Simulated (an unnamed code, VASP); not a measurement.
# MnPb3: VASP beside the unnamed code

```
CELL_PARAMETERS angstrom
4.79830 0.00000 0.00000
0.00000 4.79830 0.00000
0.00000 0.00000 4.79830
ATOMIC_POSITIONS crystal
Pb 0.00000 0.50000 0.50000
Pb 0.50000 0.00000 0.50000
Pb 0.50000 0.50000 0.00000
Mn 0.00000 0.00000 0.00000
```

Alike in both runs: functional PBE; k mesh 4 × 4 × 4; occupations gaussian, width 0.1 eV; collinear spin.

The unnamed code relaxed the structure, and its values are those at the end. VASP's run is a single point on that final structure, the one shown.

```csv
,VASP,unnamed code
version,VASP 6.6.1,unnamed code
potentials or method,"VASP PAW PBE potentials, release 64 (Pb_d, Mn_pv)","scalar-relativistic, plane waves, PAW"
plane-wave cutoff (eV),520,420
valence electrons in the cell,55,57
```

VASP gave:

| Quantity | Value |
| --- | --- |
| gap on the k mesh at the Fermi level (eV) | none |
| pressure (GPa) | 0.4 |
| net moment per atom (μB) | 1.11 |
| size of the moment on the site where the two differ most (μB) | 4.14 |

**Question.** What did the unnamed code give for the same quantities?

**Answer.** gap on the k mesh at the Fermi level (eV): none; pressure (GPa): 0.5; net moment per atom (μB): 1.12; size of the moment on the site where the two differ most (μB): 4.40.

Site moments also hang on the region over which each program counts them. A gap of «none» marks a metal or a gap that the smearing closes. VASP's potentials hold 55 valence electrons a cell and the unnamed code's 57, so a difference there can come from the potentials and not from the codes.

Neither program's run includes spin-orbit coupling.

How long it took:

|  | VASP | unnamed code |
| --- | --- | --- |
| wall time | not given | 24 s |
| run on | 1 core | 1 thread |
| processor | Intel Xeon Platinum 8375C (Ice Lake) | Arm Neoverse V1 |
| launch command | `mpirun -np 1 vasp_std > vasp.out` | `dft run input.yaml --threads 1 --pin off --max-ram 2560MiB --backend cpu --events-out ev --progress --plain --runs-dir out` |

Each time is that of a single run on a host shared with other jobs, which can slow it. The unnamed code's time covers its whole relaxation, of 4 steps. The unnamed code was a development build. These times show the scale of the cost.
